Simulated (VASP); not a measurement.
# Al2O3 (P1) in VASP: notebook

Al2O3 is run at these levels: LDA; tasks: single point.

Program: VASP 6.6.1. These are calculated values, not measurements. Logs are shortened: lines on timing, memory, paths and dates and some standing lists are left out, and cuts for length are marked.

**1. The cell of the first run**

The typed cell holds 20 atoms: a = 9.194 Å, b = 9.194 Å, c = 9.194 Å, α = 30.38°, β = 30.38°, γ = 30.38°.

**2. Single point, LDA**

INCAR reads:

```
SYSTEM = Al2O3
PREC = Accurate
ENCUT = 520
EDIFF = 1E-6
ISMEAR = -1
SIGMA = 0.17
LREAL = Auto
LASPH = .TRUE.
NELM = 60
ALGO = Normal
ISIF = 2
LWAVE = .FALSE.
LCHARG = .FALSE.
GGA = CA
NBANDS = 64
```

KPOINTS reads:

```
Automatic mesh
0
G
  3 3 3
  0 0 0
```

POSCAR reads:

```
Al2O3
1.0
   -2.4091640000     -1.3909320000      8.7630980000
    2.4091640000     -1.3909320000      8.7630980000
    0.0000000000      2.7818630000      8.7630980000
Al O
8 12
Direct
    0.2004602465      0.1035801670      0.2200322375
    0.0200361764      0.0542389123      0.1463090015
    0.3486202382      0.3014254437      0.3161080687
    0.3708241175      0.3881330263      0.5104341148
    0.6743018216      0.6088849384      0.7547911333
    0.6143999871      0.5753407948      0.5318193330
    0.8010174525      0.8256733082      0.8421393265
    0.9653340591      0.9068905493      0.8945937018
    0.3830209740      0.8588706878      0.6450665806
    0.6445505552      0.2867085818      0.9487951542
    0.9530525882      0.6132251626      0.3013037826
    0.1945806463      0.5505132437      0.8851172522
    0.8989648569      0.1404859820      0.5807638386
    0.5720474856      0.8901661359      0.1682828080
    0.7545929212      0.3973320623      0.2096254636
    0.1240385310      0.7375708601      0.5063657245
    0.3710924531      0.1415522475      0.8686818577
    0.6547820950      0.0242729225      0.4285327328
    0.3447043420      0.6711661353      0.1140267349
    0.0639605867      0.3209792040      0.7227620745
```

Potentials or basis: VASP PAW LDA potentials, release 64 (Al, O).

The run is started by

```console
$ cat potpaw_LDA.64/Al/POTCAR potpaw_LDA.64/O/POTCAR > POTCAR
$ mpirun -np 1 vasp_std > vasp.out
```

OUTCAR:

```text
SYSTEM = Al2O3
   PREC = Accurate
   ENCUT = 520
   EDIFF = 1E-6
   ISMEAR = -1
   LREAL = Auto
   LASPH = .TRUE.
   NELM = 60
   ISIF = 2
   GGA = CA

 ion  position               nearest neighbor table
   1  0.200  0.104  0.220-  14 1.73  13 1.80  17 1.81  16 2.09  12 2.11  15 2.29   7 2.64   2 2.68
                             7 2.73   6 3.03   7 3.13   6 3.25   8 3.27
   2  0.020  0.054  0.146-  18 1.85  19 1.88  15 1.92  20 1.96  17 2.07  16 2.09   1 2.68   4 2.75
                             4 2.81   4 2.88   5 3.03   5 3.23   3 3.32   7 3.36
   3  0.349  0.301  0.316-  10 1.77  18 1.89  11 1.91   9 2.00  19 2.00  20 2.08   5 2.52   4 2.69
                             5 3.00   5 3.07   8 3.21   8 3.30   2 3.32   8 3.34
   4  0.371  0.388  0.510-  16 1.68  17 1.76  15 1.84  20 1.89  19 2.04  18 2.11   3 2.69   2 2.75
                             2 2.81   2 2.88   7 3.16   7 3.19   5 3.29
   5  0.674  0.609  0.755-  20 1.76  19 1.85  10 1.86   9 1.87  18 1.90  11 2.33   3 2.52   6 2.82
                             3 3.00   2 3.03   3 3.07   2 3.23   4 3.29
   6  0.614  0.575  0.532-  14 1.82  11 1.88   9 1.92  13 1.98  12 2.03  10 2.20   8 2.75   8 2.80
                             5 2.82   8 2.88   1 3.03   1 3.25   7 3.36
   7  0.801  0.826  0.842-  16 1.83  13 1.93  14 1.95  17 1.97  15 2.14  12 2.14   8 2.63   1 2.64
                             1 2.73   1 3.13   4 3.16   4 3.19   2 3.36   6 3.36
   8  0.965  0.907  0.895-  13 1.84  12 1.86  11 1.91   9 1.96  10 1.96  14 2.01   7 2.63   6 2.75
                             6 2.80   6 2.88   3 3.21   1 3.27   3 3.30   3 3.34
   9  0.383  0.859  0.645-   5 1.87   6 1.92   8 1.96   3 2.00
  10  0.645  0.287  0.949-   3 1.77   5 1.86   8 1.96   6 2.20
  11  0.953  0.613  0.301-   6 1.88   3 1.91   8 1.91   5 2.33
  12  0.195  0.551  0.885-   8 1.86   6 2.03   1 2.11   7 2.14
  13  0.899  0.140  0.581-   1 1.80   8 1.84   7 1.93   6 1.98
  14  0.572  0.890  0.168-   1 1.73   6 1.82   7 1.95   8 2.01
  15  0.755  0.397  0.210-   4 1.84   2 1.92   7 2.14   1 2.29
  16  0.124  0.738  0.506-   4 1.68   7 1.83   1 2.09   2 2.09
  17  0.371  0.142  0.869-   4 1.76   1 1.81   7 1.97   2 2.07
  18  0.655  0.024  0.429-   2 1.85   3 1.89   5 1.90   4 2.11
  19  0.345  0.671  0.114-   5 1.85   2 1.88   3 2.00   4 2.04
  20  0.064  0.321  0.723-   5 1.76   4 1.89   2 1.96   3 2.08

  LATTYP: Found a trigonal (rhomboedric) cell.
 ALAT       =     9.1940551208
 COS(alpha) =     0.8626753161

  Lattice vectors:

 A1 = (  -2.4091640000,  -1.3909320000,   8.7630980000)
 A2 = (   2.4091640000,  -1.3909320000,   8.7630980000)
 A3 = (   0.0000000000,   2.7818630000,   8.7630980000)

Analysis of symmetry for initial positions (statically):
=====================================================================
 Subroutine PRICEL returns:
 Original cell was already a primitive cell.

 Routine SETGRP: Setting up the symmetry group for a
 trigonal (rhombohedral) supercell.

 Subroutine GETGRP returns: Found  1 space group operations
 (whereof  1 operations were pure point group operations)
 out of a pool of 12 trial point group operations.

The static configuration has the point symmetry C_1 .

Analysis of symmetry for dynamics (positions and initial velocities):
=====================================================================
 Subroutine PRICEL returns:
 Original cell was already a primitive cell.

 Routine SETGRP: Setting up the symmetry group for a
 trigonal (rhombohedral) supercell.

 Subroutine GETGRP returns: Found  1 space group operations
 (whereof  1 operations were pure point group operations)
 out of a pool of 12 trial point group operations.

The dynamic configuration has the point symmetry C_1 .

 Subroutine INISYM returns: Found  1 space group operations
 (whereof  1 operations are pure point group operations),
 and found     1 'primitive' translations

----------------------------------------------------------------------------------------

                                     Primitive cell

  volume of cell :     176.1899

  direct lattice vectors                    reciprocal lattice vectors
    -2.409164000 -1.390932000  8.763098000    -0.207540873 -0.119823763  0.038038293
     2.409164000 -1.390932000  8.763098000     0.207540873 -0.119823763  0.038038293
     0.000000000  2.781863000  8.763098000     0.000000000  0.239647526  0.038038307

  length of vectors
     9.194055121  9.194055121  9.194055052     0.242647605  0.242647605  0.242647583

  position of ions in fractional coordinates (direct lattice)
     0.200460247  0.103580167  0.220032237
     0.020036176  0.054238912  0.146309002
     0.348620238  0.301425444  0.316108069
     0.370824117  0.388133026  0.510434115
     0.674301822  0.608884938  0.754791133
     0.614399987  0.575340795  0.531819333
[... 12 lines left out ...]
     0.344704342  0.671166135  0.114026735
     0.063960587  0.320979204  0.722762074

  ion indices of the primitive-cell ions
   primitive index   ion index
                 1           1
                 2           2
                 3           3
                 4           4
                 5           5
                 6           6
[... 12 lines left out ...]
                19          19
                20          20

----------------------------------------------------------------------------------------

 KPOINTS: Automatic mesh

Automatic generation of k-mesh.
 Grid dimensions read from file:
 generate k-points for:    3    3    3

 Generating k-lattice:

  Cartesian coordinates                     Fractional coordinates (reciprocal lattice)
    -0.069180291 -0.039941254  0.012679431     0.333333333  0.000000000  0.000000000
     0.069180291 -0.039941254  0.012679431     0.000000000  0.333333333  0.000000000
     0.000000000  0.079882509  0.012679436     0.000000000  0.000000000  0.333333333

  Length of vectors
     0.080882535  0.080882535  0.080882528

  Shift w.r.t. Gamma in fractional coordinates (k-lattice)
     0.000000000  0.000000000  0.000000000

 Subroutine IBZKPT returns following result:
 ===========================================

 Found     14 irreducible k-points:

 Following reciprocal coordinates:
            Coordinates               Weight
  0.000000  0.000000  0.000000      1.000000
  0.333333  0.000000  0.000000      2.000000
  0.000000  0.333333  0.000000      2.000000
  0.000000  0.000000  0.333333      2.000000
  0.333333  0.333333  0.000000      2.000000
 -0.333333 -0.000000 -0.333333      2.000000
  0.000000  0.333333  0.333333      2.000000
 -0.333333  0.333333  0.000000      2.000000
  0.333333 -0.000000 -0.333333      2.000000
  0.000000 -0.333333  0.333333      2.000000
  0.333333  0.333333  0.333333      2.000000
 -0.333333  0.333333  0.333333      2.000000
  0.333333 -0.333333  0.333333      2.000000
  0.333333  0.333333 -0.333333      2.000000
   k-points           NKPTS =     14   k-points in BZ     NKDIM =     14   number of bands    NBANDS=     64
   number of dos      NEDOS =    301   number of ions     NIONS =     20
   total plane-waves  NPLWV = 343000
   dimension x,y,z NGX =    70 NGY =   70 NGZ =   70
   dimension x,y,z NGXF=   140 NGYF=  140 NGZF=  140
   ions per type =               8  12
   NGX,Y,Z   is equivalent  to a cutoff of  12.66, 12.66, 12.66 a.u.
   NGXF,Y,Z  is equivalent  to a cutoff of  25.31, 25.31, 25.31 a.u.
 SYSTEM =  Al2O3
   PREC   = accura    normal or accurate (medium, high low for compatibility)
   ISTART =      0    job   : 0-new  1-cont  2-samecut
   ICHARG =      2    charge: 1-file 2-atom 10-const
   ISPIN  =      1    spin polarized calculation?
   LNONCOLLINEAR =      F non collinear calculations
   LSORBIT =      F    spin-orbit coupling
   LASPH  =      T    aspherical Exc in radial PAW
   ENCUT  =  520.0 eV  38.22 Ry    6.18 a.u.  17.09 17.09 17.09*2*pi/ulx,y,z
   NELM   =     60;   NELMIN=  2; NELMDL= -5     # of ELM steps
   EDIFF  = 0.1E-05   stopping-criterion for ELM
   LREAL  =      T    real-space projection
   EDIFFG = 0.1E-04   stopping-criterion for IOM
   NSW    =      0    number of steps for IOM
   IBRION =     -1    ionic relax: 0-MD 1-quasi-New 2-CG
   NFREE  =      0    steps in history (QN), initial steepest desc. (CG)
   ISIF   =      2    stress and relaxation
   ISYM   =      2    0-nonsym 1-usesym 2-fastsym
   POTIM  = 0.5000    time-step for ionic-motion
   TEBEG  =    0.0;   TEEND  =   0.0 temperature during run
   PSTRESS=    0.0 pullay stress
   NELECT =      96.0000    total number of electrons
   NUPDOWN=      -1.0000    fix difference up-down
   EMIN   =  10.00;   EMAX   =-10.00  energy-range for DOS
   EFERMI =   0.00;   METHOD = LEGACY
   ISMEAR =    -1;   SIGMA  =   0.17  broadening in eV -4-tet -1-fermi 0-gaus
   EFERMI_NEDOS =   21; number of points for ismear=-14 and -15
   IALGO  =     38    algorithm
   IMIX   =      4    mixing-type and parameters
     AMIX     =   0.40;   BMIX     =  1.00
     AMIX_MAG =   1.60;   BMIX_MAG =  1.00
  volume/ion in A,a.u.               =       8.81        59.45
  Fermi-wavevector in a.u.,A,eV,Ry     =   1.337124  2.526797 24.325849  1.787899
  Thomas-Fermi vector in A             =   2.465697
   LORBIT       =      0    0 simple, 1 ext, 2 COOP (PROOUT), +10 PAW based schemes
   GGA     = CA    functional components
   LHFCALC =     F    Hartree Fock is set to
   AEXX    =    0.0000 exact exchange contribution
   IVDW    =     0    specifies the selected vdW correction
   LEPSILON=     F    determine dielectric tensor
   LRPA    =     F    only Hartree local field effects (RPA)
 non-spin polarized calculation
  energy-cutoff  :      520.00
  volume of cell :      176.19
 maximum number of plane-waves:      4759
 NGX is ok and might be reduce to    70
   NGX = 35   NGY = 35   NGZ = 35

 number of electron      96.0000000 magnetization

 Free energy of the ion-electron system (eV)
  ---------------------------------------------------
  ext. energy  EPLUGINS =         0.00000000
  ---------------------------------------------------
  free energy    TOTEN  =      -161.62113291 eV

  energy without entropy =     -161.62112730  energy(sigma->0) =     -161.62113011

 E-fermi :   8.6724     XC(G=0): -11.9801

 val. band max:        6.4032273556   @ k =   0.0000   0.0000   0.0000
 cond. band min:      10.5799873063   @ k =   0.0000   0.0000   0.0000
 fundamental gap:      4.1767599508
 Fermi energy:         8.6723903826

 k-point     1 :       0.0000    0.0000    0.0000
  band No.  band energies     occupation
      1     -13.6792      2.00000
      2     -12.7922      2.00000
      3     -12.3718      2.00000
      4     -11.8001      2.00000
      5     -11.4354      2.00000
      6     -11.0672      2.00000
[... 52 lines left out ...]
     59      16.3291      0.00000
     60      16.6275      0.00000

 k-point     2 :       0.3333    0.0000    0.0000
  band No.  band energies     occupation
      1     -13.2682      2.00000
      2     -12.6575      2.00000
      3     -12.1301      2.00000
      4     -11.9447      2.00000
      5     -11.5657      2.00000
      6     -11.2616      2.00000
[... 52 lines left out ...]
     59      16.1729      0.00000
     60      16.3823      0.00000

 k-point     3 :       0.0000    0.3333    0.0000
  band No.  band energies     occupation
      1     -13.3132      2.00000
      2     -12.5633      2.00000
      3     -12.0750      2.00000
      4     -11.9430      2.00000
      5     -11.7596      2.00000
      6     -11.2379      2.00000
[... 629 lines left out ...]
      6     -11.1797      2.00000
[... 52 lines left out ...]
     59      15.9465      0.00000
     60      16.1274      0.00000

 k-point    14 :       0.3333    0.3333   -0.3333
  band No.  band energies     occupation
      1     -13.2034      2.00000
      2     -12.6418      2.00000
      3     -12.2667      2.00000
      4     -11.8441      2.00000
      5     -11.7091      2.00000
      6     -11.1352      2.00000
[... 52 lines left out ...]
     59      15.9792      0.00000
     60      16.3000      0.00000
 [bands above 60 left out]

------------------------ aborting loop because EDIFF is reached ----------------------------------------

  FORCE on cell =-STRESS in cart. coord.  units (eV):
  Direction    XX          YY          ZZ          XY          YZ          ZX
  --------------------------------------------------------------------------------------
  -------------------------------------------------------------------------------------
  Total       -8.1399333     -3.7153604     -5.0336845      3.2628852      2.2547196     -2.1716243
  in kB      -74.0202165    -33.7855080    -45.7736449     29.6709395     20.5032191    -19.7475943
  external PRESSURE =     -51.1931231 kB  Pullay stress =       0.0000000 kB

 VOLUME and BASIS-vectors are now :
 -----------------------------------------------------------------------------
  energy-cutoff  :      520.00
  volume of cell :      176.19
      direct lattice vectors                 reciprocal lattice vectors
    -2.409164000 -1.390932000  8.763098000    -0.207540873 -0.119823763  0.038038293
     2.409164000 -1.390932000  8.763098000     0.207540873 -0.119823763  0.038038293
     0.000000000  2.781863000  8.763098000     0.000000000  0.239647526  0.038038307

 POSITION                                       TOTAL-FORCE (eV/Angst)
 -----------------------------------------------------------------------------------
     -0.23340      0.18920      4.59250         3.061616     -1.033324      0.241151
      0.08240      0.30370      1.93300        -0.537721     -0.250253     -1.167233
     -0.11370     -0.02480      8.46650         0.478217      2.652169     -0.680478
      0.04170      0.36430     11.12380        -1.843258     -1.640569     -2.113738
     -0.15760      0.31490     17.85900         2.061262     -2.131030     -1.336105
     -0.09410     -0.17540     15.08620        -0.162713      1.994090      1.612700
[... 12 lines left out ...]
      0.78650     -1.09580      9.90140        -1.206659      0.498405     -0.278814
      0.61920      1.47520      9.70690         0.010288      0.419949      2.065173
 -----------------------------------------------------------------------------------
    total drift:                               -0.001518     -0.004632      0.003555

  FREE ENERGIE OF THE ION-ELECTRON SYSTEM (eV)
  ---------------------------------------------------
  free  energy   TOTEN  =      -161.6211329115 eV

  energy  without entropy=     -161.6211273004  energy(sigma->0) =     -161.62113011
```

It took 17 min on 1 thread of Intel Xeon Platinum 8488C (Sapphire Rapids), shared host; peak memory 0.54 GiB.

What came out:

```yaml
Free_energy: -161.6211 eV
Pressure: -5.1 GPa
Largest_force: 5.245 eV/Å
Band_gap_on_the_k_mesh: 4.18 eV
```

Forces on the atoms (eV/Å):
```
Al   3.062 -1.033  0.241
Al  -0.538 -0.250 -1.167
Al   0.478  2.652 -0.680
Al  -1.843 -1.641 -2.114
Al   2.061 -2.131 -1.336
Al  -0.163  1.994  1.613
Al  -1.427  1.261 -0.111
Al  -0.941  1.254  3.030
O    3.332 -0.049 -2.791
O   -1.173 -0.706 -1.033
O   -1.449  0.495 -0.494
O   -0.140 -0.061 -1.251
O    1.197 -0.738 -0.102
O   -1.692  0.602 -0.794
O   -1.187 -1.415  0.829
O    4.775 -1.408  1.651
O   -2.744  1.363 -0.206
O   -0.411 -1.106  2.929
O   -1.207  0.498 -0.279
O    0.010  0.420  2.065
```

Caveat: the k points lie up to 0.51 Å⁻¹ apart; forces of over 1 eV/Å act on the atoms, so gaps and moduli don't describe the material at rest. A k mesh can miss the band edges.

(Part 1 of 2 ends here.)
